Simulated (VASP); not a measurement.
# CsSe (P6_3/mmc) in VASP: a series of runs

CsSe is run at these levels: PBE; tasks: single point.

Everything below comes from runs of VASP 6.6.1. Logs are shortened: lines on timing, memory, paths and dates and some standing lists are left out, and cuts for length are marked.

## 1. The cell of the first run

Symmetry: P6_3/mmc, No. 194, hexagonal system. The conventional cell has a = 4.779 Å, b = 4.779 Å, c = 9.745 Å, α = 90.00°, β = 90.00°, γ = 120.00°. Cs (site symmetry -3m) has 6 Se at 3.68 Å and 8 Cs at 4.78 to 4.87 Å within 4.9 Å. Within 4.8 Å of Se (site symmetry -6m2) lie 6 Cs at 3.68 Å and 6 Se at 4.78 Å.

The cell was generated, and may not be a known phase.

## 2. Single point, PBE

Input file INCAR:

```
PREC     = Accurate       # precision mode
ENCUT    = 520            # plane-wave cutoff, eV
EDIFF    = 1E-7           # SCF threshold, eV
ISMEAR   = 0              # smearing method
SIGMA    = 0.1            # smearing width, eV
LREAL    = False          # projectors in reciprocal space
LASPH    = True           # aspherical terms in the spheres
NELM     = 60             # most SCF steps
ALGO     = Normal         # electronic algorithm
ISIF     = 2              # what is computed and relaxed
LWAVE    = False          # write WAVECAR
LCHARG   = True           # write CHGCAR
GGA      = PE             # functional
LELF     = True           # ELF
LVHAR    = True         
NBANDS   = 23             # bands
```

Input file KPOINTS:

```
Automatic mesh
0
Gamma
  6 6 4
```

Input file POSCAR:

```
CsSe
1.0
    4.7785742077      0.0000000000      0.0000000000
   -2.3892871038      4.1383666578      0.0000000000
    0.0000000000      0.0000000000      9.7450606927
Cs Se
2 2
Direct
    0.0000000000      0.0000000000      0.4103217696
    0.0000000000      0.0000000000      0.9103217696
    0.6666666667      0.3333333333      0.1603260376
    0.3333333333      0.6666666667      0.6603260376
```

Potentials or basis: VASP PAW PBE potentials, release 64 (Cs_sv, Se).

Started as:

```sh
cat potpaw_PBE.64/Cs_sv/POTCAR potpaw_PBE.64/Se/POTCAR > POTCAR
mpirun -np 1 vasp_std > vasp.out
```

OUTCAR:

```text
PREC = Accurate
   ENCUT = 520
   EDIFF = 1E-7
   ISMEAR = 0
   LREAL = False
   LASPH = True
   NELM = 60
   ISIF = 2
   GGA = PE

 ion  position               nearest neighbor table
   1  0.000  0.000  0.410-
   2  0.000  0.000  0.910-
   3  0.667  0.333  0.160-
   4  0.333  0.667  0.660-

  LATTYP: Found a hexagonal cell.
 ALAT       =     4.7785742077
 C/A-ratio  =     2.0393239216

  Lattice vectors:

 A1 = (   4.7785742077,   0.0000000000,   0.0000000000)
 A2 = (  -2.3892871038,   4.1383666578,   0.0000000000)
 A3 = (   0.0000000000,   0.0000000000,   9.7450606927)

Analysis of symmetry for initial positions (statically):
=====================================================================
 Subroutine PRICEL returns:
 Original cell was already a primitive cell.

 Routine SETGRP: Setting up the symmetry group for a
 hexagonal supercell.

 Subroutine GETGRP returns: Found 24 space group operations
 (whereof  6 operations were pure point group operations)
 out of a pool of 24 trial point group operations.

The static configuration has the point symmetry C_3v.
 The point group associated with its full space group is D_6h.

Analysis of symmetry for dynamics (positions and initial velocities):
=====================================================================
 Subroutine PRICEL returns:
 Original cell was already a primitive cell.

 Routine SETGRP: Setting up the symmetry group for a
 hexagonal supercell.

 Subroutine GETGRP returns: Found 24 space group operations
 (whereof  6 operations were pure point group operations)
 out of a pool of 24 trial point group operations.

The dynamic configuration has the point symmetry C_3v.
 The point group associated with its full space group is D_6h.

 Subroutine INISYM returns: Found 24 space group operations
 (whereof  6 operations are pure point group operations),
 and found     1 'primitive' translations

----------------------------------------------------------------------------------------

                                     Primitive cell

  volume of cell :     192.7134

  direct lattice vectors                    reciprocal lattice vectors
     4.778574208  0.000000000  0.000000000     0.209267442  0.120820614  0.000000000
    -2.389287104  4.138366658  0.000000000     0.000000000  0.241641228  0.000000000
     0.000000000  0.000000000  9.745060693     0.000000000  0.000000000  0.102616087

  length of vectors
     4.778574208  4.778574208  9.745060693     0.241641228  0.241641228  0.102616087

  position of ions in fractional coordinates (direct lattice)
     0.000000000  0.000000000  0.410321770
     0.000000000  0.000000000  0.910321770
     0.666666667  0.333333333  0.160326038
     0.333333333  0.666666667  0.660326038

  ion indices of the primitive-cell ions
   primitive index   ion index
                 1           1
                 2           2
                 3           3
                 4           4

----------------------------------------------------------------------------------------

 KPOINTS: Automatic mesh

Automatic generation of k-mesh.
 Grid dimensions read from file:
 generate k-points for:    6    6    4

 Generating k-lattice:

  Cartesian coordinates                     Fractional coordinates (reciprocal lattice)
     0.034877907  0.020136769  0.000000000     0.166666667  0.000000000  0.000000000
     0.000000000  0.040273538  0.000000000     0.000000000  0.166666667  0.000000000
     0.000000000  0.000000000  0.025654022     0.000000000  0.000000000  0.250000000

  Length of vectors
     0.040273538  0.040273538  0.025654022

  Shift w.r.t. Gamma in fractional coordinates (k-lattice)
     0.000000000  0.000000000  0.000000000

 Subroutine IBZKPT returns following result:
 ===========================================

 Found     21 irreducible k-points:

 Following reciprocal coordinates:
            Coordinates               Weight
  0.000000  0.000000  0.000000      1.000000
  0.166667 -0.000000  0.000000      6.000000
  0.333333  0.000000  0.000000      6.000000
  0.500000 -0.000000  0.000000      3.000000
  0.166667  0.166667  0.000000      6.000000
  0.333333  0.166667  0.000000     12.000000
[... 13 lines left out ...]
  0.333333  0.166667  0.500000     12.000000
  0.333333  0.333333  0.500000      2.000000
   k-points           NKPTS =     21   k-points in BZ     NKDIM =     21   number of bands    NBANDS=     23
   number of dos      NEDOS =    301   number of ions     NIONS =      4
   total plane-waves  NPLWV =  93312
   dimension x,y,z NGX =    36 NGY =   36 NGZ =   72
   dimension x,y,z NGXF=    72 NGYF=   72 NGZF=  144
   ions per type =               2   2
   NGX,Y,Z   is equivalent  to a cutoff of  12.52, 12.52, 12.28 a.u.
   NGXF,Y,Z  is equivalent  to a cutoff of  25.05, 25.05, 24.57 a.u.
 SYSTEM =  unknown system
   PREC   = accura    normal or accurate (medium, high low for compatibility)
   ISTART =      0    job   : 0-new  1-cont  2-samecut
   ICHARG =      2    charge: 1-file 2-atom 10-const
   ISPIN  =      1    spin polarized calculation?
   LNONCOLLINEAR =      F non collinear calculations
   LSORBIT =      F    spin-orbit coupling
   LASPH  =      T    aspherical Exc in radial PAW
   ENCUT  =  520.0 eV  38.22 Ry    6.18 a.u.   8.88  8.88 18.12*2*pi/ulx,y,z
   NELM   =     60;   NELMIN=  2; NELMDL= -5     # of ELM steps
   EDIFF  = 0.1E-06   stopping-criterion for ELM
   LREAL  =      F    real-space projection
   EDIFFG = 0.1E-05   stopping-criterion for IOM
   NSW    =      0    number of steps for IOM
   IBRION =     -1    ionic relax: 0-MD 1-quasi-New 2-CG
   NFREE  =      0    steps in history (QN), initial steepest desc. (CG)
   ISIF   =      2    stress and relaxation
   ISYM   =      2    0-nonsym 1-usesym 2-fastsym
   POTIM  = 0.5000    time-step for ionic-motion
   TEBEG  =    0.0;   TEEND  =   0.0 temperature during run
   PSTRESS=    0.0 pullay stress
   NELECT =      30.0000    total number of electrons
   NUPDOWN=      -1.0000    fix difference up-down
   EMIN   =  10.00;   EMAX   =-10.00  energy-range for DOS
   EFERMI =   0.00;   METHOD = LEGACY
   ISMEAR =     0;   SIGMA  =   0.10  broadening in eV -4-tet -1-fermi 0-gaus
   EFERMI_NEDOS =   21; number of points for ismear=-14 and -15
   IALGO  =     38    algorithm
   IMIX   =      4    mixing-type and parameters
     AMIX     =   0.40;   BMIX     =  1.00
     AMIX_MAG =   1.60;   BMIX_MAG =  1.00
  volume/ion in A,a.u.               =      48.18       325.12
  Fermi-wavevector in a.u.,A,eV,Ry     =   0.880666  1.664218 10.552309  0.775573
  Thomas-Fermi vector in A             =   2.001057
   LORBIT       =      0    0 simple, 1 ext, 2 COOP (PROOUT), +10 PAW based schemes
   GGA     = PE    functional components
   LHFCALC =     F    Hartree Fock is set to
   AEXX    =    0.0000 exact exchange contribution
   IVDW    =     0    specifies the selected vdW correction
   LEPSILON=     F    determine dielectric tensor
   LRPA    =     F    only Hartree local field effects (RPA)
 non-spin polarized calculation
 Gauss-broadening in eV      SIGMA  =   0.10
  energy-cutoff  :      520.00
  volume of cell :      192.71
 maximum number of plane-waves:      5229
 NGX is ok and might be reduce to    36

 number of electron      30.0000010 magnetization

 Free energy of the ion-electron system (eV)
  ---------------------------------------------------
  ext. energy  EPLUGINS =         0.00000000
  ---------------------------------------------------
  free energy    TOTEN  =       -10.42471980 eV

  energy without entropy =      -10.34026797  energy(sigma->0) =      -10.38249389

 E-fermi :  -0.5401     XC(G=0):  -7.2451

 val. band max:       -0.5474851479   @ k =   0.1667   0.1667   0.0000
 cond. band min:      -0.5348245017   @ k =   0.1667  -0.0000   0.5000
 fundamental gap:      0.0126606462
 Fermi energy:        -0.5400704909

 k-point     1 :       0.0000    0.0000    0.0000
  band No.  band energies     occupation
      1     -20.9387      2.00000
      2     -20.9248      2.00000
      3     -11.3069      2.00000
      4     -11.1627      2.00000
      5      -7.7124      2.00000
      6      -7.6545      2.00000
[... 15 lines left out ...]
     22       5.3166      0.00000
     23       5.5044      0.00000

 k-point     2 :       0.1667   -0.0000    0.0000
  band No.  band energies     occupation
      1     -20.9314      2.00000
      2     -20.9182      2.00000
      3     -11.2635      2.00000
      4     -11.1673      2.00000
      5      -7.7341      2.00000
      6      -7.7102      2.00000
[... 15 lines left out ...]
     22       5.6823      0.00000
     23       5.8773      0.00000

 k-point     3 :       0.3333    0.0000    0.0000
  band No.  band energies     occupation
      1     -20.9168      2.00000
      2     -20.9051      2.00000
      3     -11.2012      2.00000
      4     -11.1475      2.00000
      5      -7.9435      2.00000
      6      -7.8622      2.00000
[... 15 lines left out ...]
     22       6.1636      0.00000
     23       6.4390      0.00000

 k-point     4 :       0.5000   -0.0000    0.0000
  band No.  band energies     occupation
      1     -20.9094      2.00000
      2     -20.8984      2.00000
      3     -11.2016      2.00000
      4     -11.1034      2.00000
      5      -8.0415      2.00000
      6      -7.9471      2.00000
[... 15 lines left out ...]
     22       6.5848      0.00000
     23       6.9939      0.00000

 k-point     5 :       0.1667    0.1667    0.0000
  band No.  band energies     occupation
      1     -20.9205      2.00000
      2     -20.9084      2.00000
      3     -11.1980      2.00000
      4     -11.1718      2.00000
      5      -7.8717      2.00000
      6      -7.7865      2.00000
[... 15 lines left out ...]
     22       5.9709      0.00000
     23       6.2859      0.00000

 k-point     6 :       0.3333    0.1667    0.0000
  band No.  band energies     occupation
      1     -20.9094      2.00000
      2     -20.8985      2.00000
      3     -11.1796      2.00000
      4     -11.1259      2.00000
      5      -7.9882      2.00000
      6      -7.9029      2.00000
[... 15 lines left out ...]
     22       6.2712      0.00000
     23       6.8443      0.00000

 k-point     7 :       0.3333    0.3333    0.0000
  band No.  band energies     occupation
      1     -20.9057      2.00000
      2     -20.8952      2.00000
      3     -11.1418      2.00000
      4     -11.1418      2.00000
      5      -7.9113      2.00000
      6      -7.9113      2.00000
[... 275 lines left out ...]
     22       6.0537      0.00000
     23       6.5759      0.00000

 k-point    18 :       0.5000   -0.0000    0.5000
  band No.  band energies     occupation
      1     -20.9039      2.00000
      2     -20.9039      2.00000
      3     -11.1537      2.00000
      4     -11.1537      2.00000
      5      -7.9464      2.00000
      6      -7.9464      2.00000
[... 15 lines left out ...]
     22       6.6802      0.00000
     23       6.9475      0.00000

 k-point    19 :       0.1667    0.1667    0.5000
  band No.  band energies     occupation
      1     -20.9144      2.00000
      2     -20.9144      2.00000
      3     -11.1842      2.00000
      4     -11.1842      2.00000
      5      -7.8590      2.00000
      6      -7.8590      2.00000
[... 15 lines left out ...]
     22       5.5763      0.00000
     23       6.8351      0.00000

 k-point    20 :       0.3333    0.1667    0.5000
  band No.  band energies     occupation
      1     -20.9039      2.00000
      2     -20.9039      2.00000
      3     -11.1529      2.00000
      4     -11.1529      2.00000
      5      -7.9306      2.00000
      6      -7.9306      2.00000
[... 15 lines left out ...]
     22       6.0920      0.00000
     23       6.6979      0.00000

 k-point    21 :       0.3333    0.3333    0.5000
  band No.  band energies     occupation
      1     -20.9004      2.00000
      2     -20.9004      2.00000
      3     -11.1416      2.00000
      4     -11.1416      2.00000
      5      -7.9454      2.00000
      6      -7.9454      2.00000
[... 15 lines left out ...]
     22       6.0029      0.00000
     23       6.3818      0.00000

------------------------ aborting loop because EDIFF is reached ----------------------------------------

  FORCE on cell =-STRESS in cart. coord.  units (eV):
  Direction    XX          YY          ZZ          XY          YZ          ZX
  --------------------------------------------------------------------------------------
  -------------------------------------------------------------------------------------
  Total        0.0063909      0.0063909      0.0410143      0.0000000      0.0000000      0.0000000
  in kB        0.0531326      0.0531326      0.3409837      0.0000000      0.0000000      0.0000000
  external PRESSURE =       0.1490829 kB  Pullay stress =       0.0000000 kB

 VOLUME and BASIS-vectors are now :
 -----------------------------------------------------------------------------
  energy-cutoff  :      520.00
  volume of cell :      192.71
      direct lattice vectors                 reciprocal lattice vectors
     4.778574208  0.000000000  0.000000000     0.209267442  0.120820614  0.000000000
    -2.389287104  4.138366658  0.000000000     0.000000000  0.241641228  0.000000000
     0.000000000  0.000000000  9.745060693     0.000000000  0.000000000  0.102616087

 POSITION                                       TOTAL-FORCE (eV/Angst)
 -----------------------------------------------------------------------------------
      0.00000      0.00000      3.99861        -0.000000      0.000000      0.000000
      0.00000      0.00000      8.87114        -0.000000      0.000000     -0.000000
      2.38929      1.37946      1.56239         0.000000      0.000000      0.000000
     -0.00000      2.75891      6.43492        -0.000000     -0.000000      0.000000
 -----------------------------------------------------------------------------------
    total drift:                               -0.000000     -0.000000     -0.032809

  FREE ENERGIE OF THE ION-ELECTRON SYSTEM (eV)
  ---------------------------------------------------
  free  energy   TOTEN  =       -10.4247198019 eV

  energy  without entropy=      -10.3402679711  energy(sigma->0) =      -10.38249389
```

Run time: 56 s. Hardware: 1 thread of AMD EPYC 9R45 (Zen 5), shared host; peak memory 0.3 GiB.

What came out:

| Item | Value |
| --- | --- |
| Free energy | -10.4247 eV |
| Pressure | 0.0 GPa |
| Band gap on the k mesh | zero (bands 15 and 16 overlap by 0.40 eV) |

Caveat: spin-orbit coupling is left out, which moves the levels of the heavy elements.

(Part 1 of 2 ends here.)
